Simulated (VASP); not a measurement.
# Cl2 in VASP: single point with PBEsol

Aim: the single point of Cl2 with PBEsol.

Program: VASP 6.6.1. These are calculated values, not measurements. Logs are shortened: lines on timing, memory, paths and dates and some standing lists are left out, and cuts for length are marked.

## (1) The cell of the first run

The cell holds a molecule in a box, 2 atoms: a = 12.000 Å, b = 12.200 Å, c = 12.400 Å, α = 90.00°, β = 90.00°, γ = 90.00°.

## (2) Single point, PBEsol

Input file INCAR:

```
SYSTEM = Cl
PREC = Accurate
ENCUT = 400
EDIFF = 1E-6
ISMEAR = 0
SIGMA = 0.01
LREAL = .False.
LASPH = .True.
NELM = 120
ALGO = Normal
ISIF = 2
LWAVE = .False.
LCHARG = .True.
GGA = PS
LELF = .True.
LVHAR = .True.
NBANDS = 14
GGA_COMPAT = .False.
NELMDL = -8
```

Input file KPOINTS:

```
Automatic mesh
0
Gamma
  1 1 1
  0 0 0
```

Input file POSCAR:

```
Cl
1.0
   12.0000000000      0.0000000000      0.0000000000
    0.0000000000     12.2000000000      0.0000000000
    0.0000000000      0.0000000000     12.4000000000
Cl
2
Direct
    0.5000000000      0.5000000000      0.4198128793
    0.5000000000      0.5000000000      0.5801871207
```

Potentials or basis: VASP PAW PBE potentials, release 64 (Cl).

Launch:

```bash
cat potpaw_PBE.64/Cl/POTCAR > POTCAR
mpirun -np 1 vasp_gam > vasp.out
```

OUTCAR:

```text
SYSTEM = Cl
   PREC = Accurate
   ENCUT = 400
   EDIFF = 1E-6
   ISMEAR = 0
   LREAL = .False.
   LASPH = .True.
   NELM = 120
   ISIF = 2
   GGA = PS
   NELMDL = -8

 ion  position               nearest neighbor table
   1  0.500  0.500  0.420-   2 1.99
   2  0.500  0.500  0.580-   1 1.99

  LATTYP: Found a simple orthorhombic cell.
 ALAT       =    12.0000000000
 B/A-ratio  =     1.0166666667
 C/A-ratio  =     1.0333333333

  Lattice vectors:

 A1 = (  12.0000000000,   0.0000000000,   0.0000000000)
 A2 = (   0.0000000000,  12.2000000000,   0.0000000000)
 A3 = (   0.0000000000,   0.0000000000,  12.4000000000)

Analysis of symmetry for initial positions (statically):
=====================================================================
 Subroutine PRICEL returns:
 Original cell was already a primitive cell.

 Routine SETGRP: Setting up the symmetry group for a
 simple orthorhombic supercell.

 Subroutine GETGRP returns: Found  8 space group operations
 (whereof  8 operations were pure point group operations)
 out of a pool of  8 trial point group operations.

The static configuration has the point symmetry D_2h.

Analysis of symmetry for dynamics (positions and initial velocities):
=====================================================================
 Subroutine PRICEL returns:
 Original cell was already a primitive cell.

 Routine SETGRP: Setting up the symmetry group for a
 simple orthorhombic supercell.

 Subroutine GETGRP returns: Found  8 space group operations
 (whereof  8 operations were pure point group operations)
 out of a pool of  8 trial point group operations.

The dynamic configuration has the point symmetry D_2h.

 Subroutine INISYM returns: Found  8 space group operations
 (whereof  8 operations are pure point group operations),
 and found     1 'primitive' translations

----------------------------------------------------------------------------------------

                                     Primitive cell

  volume of cell :    1815.3600

  direct lattice vectors                    reciprocal lattice vectors
    12.000000000  0.000000000  0.000000000     0.083333333  0.000000000  0.000000000
     0.000000000 12.200000000  0.000000000     0.000000000  0.081967213  0.000000000
     0.000000000  0.000000000 12.400000000     0.000000000  0.000000000  0.080645161

  length of vectors
    12.000000000 12.200000000 12.400000000     0.083333333  0.081967213  0.080645161

  position of ions in fractional coordinates (direct lattice)
     0.500000000  0.500000000  0.419812879
     0.500000000  0.500000000  0.580187121

  ion indices of the primitive-cell ions
   primitive index   ion index
                 1           1
                 2           2

----------------------------------------------------------------------------------------

 KPOINTS: Automatic mesh

Automatic generation of k-mesh.
 Grid dimensions read from file:
 generate k-points for:    1    1    1

 Generating k-lattice:

  Cartesian coordinates                     Fractional coordinates (reciprocal lattice)
     0.083333333  0.000000000  0.000000000     1.000000000  0.000000000  0.000000000
     0.000000000  0.081967213  0.000000000     0.000000000  1.000000000  0.000000000
     0.000000000  0.000000000  0.080645161     0.000000000  0.000000000  1.000000000

  Length of vectors
     0.083333333  0.081967213  0.080645161

  Shift w.r.t. Gamma in fractional coordinates (k-lattice)
     0.000000000  0.000000000  0.000000000

 Subroutine IBZKPT returns following result:
 ===========================================

 Found      1 irreducible k-points:

 Following reciprocal coordinates:
            Coordinates               Weight
  0.000000  0.000000  0.000000      1.000000
   k-points           NKPTS =      1   k-points in BZ     NKDIM =      1   number of bands    NBANDS=     14
   number of dos      NEDOS =    301   number of ions     NIONS =      2
   total plane-waves  NPLWV = 537600
   dimension x,y,z NGX =    80 NGY =   80 NGZ =   84
   dimension x,y,z NGXF=   160 NGYF=  160 NGZF=  168
   ions per type =               2
   NGX,Y,Z   is equivalent  to a cutoff of  11.08, 10.90, 11.26 a.u.
   NGXF,Y,Z  is equivalent  to a cutoff of  22.17, 21.80, 22.52 a.u.
 SYSTEM =  Cl
   PREC   = accura    normal or accurate (medium, high low for compatibility)
   ISTART =      0    job   : 0-new  1-cont  2-samecut
   ICHARG =      2    charge: 1-file 2-atom 10-const
   ISPIN  =      1    spin polarized calculation?
   LNONCOLLINEAR =      F non collinear calculations
   LSORBIT =      F    spin-orbit coupling
   LASPH  =      T    aspherical Exc in radial PAW
   ENCUT  =  400.0 eV  29.40 Ry    5.42 a.u.  19.57 19.90 20.22*2*pi/ulx,y,z
   NELM   =    120;   NELMIN=  2; NELMDL= -8     # of ELM steps
   EDIFF  = 0.1E-05   stopping-criterion for ELM
   LREAL  =      F    real-space projection
   EDIFFG = 0.1E-04   stopping-criterion for IOM
   NSW    =      0    number of steps for IOM
   IBRION =     -1    ionic relax: 0-MD 1-quasi-New 2-CG
   NFREE  =      0    steps in history (QN), initial steepest desc. (CG)
   ISIF   =      2    stress and relaxation
   ISYM   =      2    0-nonsym 1-usesym 2-fastsym
   POTIM  = 0.5000    time-step for ionic-motion
   TEBEG  =    0.0;   TEEND  =   0.0 temperature during run
   PSTRESS=    0.0 pullay stress
   NELECT =      14.0000    total number of electrons
   NUPDOWN=      -1.0000    fix difference up-down
   EMIN   =  10.00;   EMAX   =-10.00  energy-range for DOS
   EFERMI =   0.00;   METHOD = LEGACY
   ISMEAR =     0;   SIGMA  =   0.01  broadening in eV -4-tet -1-fermi 0-gaus
   EFERMI_NEDOS =   21; number of points for ismear=-14 and -15
   IALGO  =     38    algorithm
   IMIX   =      4    mixing-type and parameters
     AMIX     =   0.40;   BMIX     =  1.00
     AMIX_MAG =   1.60;   BMIX_MAG =  1.00
  volume/ion in A,a.u.               =     907.68      6125.33
  Fermi-wavevector in a.u.,A,eV,Ry     =   0.323442  0.611217  1.423371  0.104615
  Thomas-Fermi vector in A             =   1.212697
   LORBIT       =      0    0 simple, 1 ext, 2 COOP (PROOUT), +10 PAW based schemes
   GGA     = PS    functional components
   LHFCALC =     F    Hartree Fock is set to
   AEXX    =    0.0000 exact exchange contribution
   IVDW    =     0    specifies the selected vdW correction
   LEPSILON=     F    determine dielectric tensor
   LRPA    =     F    only Hartree local field effects (RPA)
 non-spin polarized calculation
 Gauss-broadening in eV      SIGMA  =   0.01
  energy-cutoff  :      400.00
  volume of cell :     1815.36
 maximum number of plane-waves:     16475
 NGX is ok and might be reduce to    80

 number of electron      13.9999990 magnetization

 Free energy of the ion-electron system (eV)
  ---------------------------------------------------
  ext. energy  EPLUGINS =         0.00000000
  ---------------------------------------------------
  free energy    TOTEN  =        -3.84568670 eV

  energy without entropy =       -3.84568670  energy(sigma->0) =       -3.84568670

 E-fermi :  -6.9900     XC(G=0):  -0.5261

 val. band max:       -7.0526502283   @ k =   0.0000   0.0000   0.0000
 cond. band min:      -3.9888919363   @ k =   0.0000   0.0000   0.0000
 fundamental gap:      3.0637582920
 Fermi energy:        -6.9899784246

 k-point     1 :       0.0000    0.0000    0.0000
  band No.  band energies     occupation
      1     -23.3397      2.00000
      2     -19.0145      2.00000
      3     -11.7755      2.00000
      4      -9.7678      2.00000
      5      -9.7678      2.00000
      6      -7.0527      2.00000
      7      -7.0527      2.00000
      8      -3.9889      0.00000
      9      -0.2728      0.00000
     10       0.6819      0.00000
     11       0.7843      0.00000
     12       0.8345      0.00000
     13       0.8609      0.00000
     14       0.9451      0.00000

------------------------ aborting loop because EDIFF is reached ----------------------------------------

  FORCE on cell =-STRESS in cart. coord.  units (eV):
  Direction    XX          YY          ZZ          XY          YZ          ZX
  --------------------------------------------------------------------------------------
  -------------------------------------------------------------------------------------
  Total       -0.0177550     -0.0171603     -0.3562418      0.0000000      0.0000000      0.0000000
  in kB       -0.0156700     -0.0151451     -0.3144073      0.0000000      0.0000000      0.0000000
  external PRESSURE =      -0.1150742 kB  Pullay stress =       0.0000000 kB

 VOLUME and BASIS-vectors are now :
 -----------------------------------------------------------------------------
  energy-cutoff  :      400.00
  volume of cell :     1815.36
      direct lattice vectors                 reciprocal lattice vectors
    12.000000000  0.000000000  0.000000000     0.083333333  0.000000000  0.000000000
     0.000000000 12.200000000  0.000000000     0.000000000  0.081967213  0.000000000
     0.000000000  0.000000000 12.400000000     0.000000000  0.000000000  0.080645161

 POSITION                                       TOTAL-FORCE (eV/Angst)
 -----------------------------------------------------------------------------------
      6.00000      6.10000      5.20568         0.000000     -0.000000      0.167563
      6.00000      6.10000      7.19432         0.000000      0.000000     -0.167563
 -----------------------------------------------------------------------------------
    total drift:                                0.000000      0.000000     -0.000000

  FREE ENERGIE OF THE ION-ELECTRON SYSTEM (eV)
  ---------------------------------------------------
  free  energy   TOTEN  =        -3.8456866990 eV

  energy  without entropy=       -3.8456866990  energy(sigma->0) =       -3.84568670
```

Wall time 2.9 min (1 thread of Intel Xeon 8481C, shared host); peak memory 0.83 GiB.

What came out:

```
Free energy                     : -3.8457 eV
Largest force                   : 0.168 eV/Å
Gap between the frontier levels : 3.06 eV
```

Forces in eV/Å, atoms in the order of the input:
```
Cl   0.000  0.000  0.168
Cl   0.000  0.000 -0.168
```

Caveat: the PAW data sets were made with another functional, which shifts forces and pressure a little.
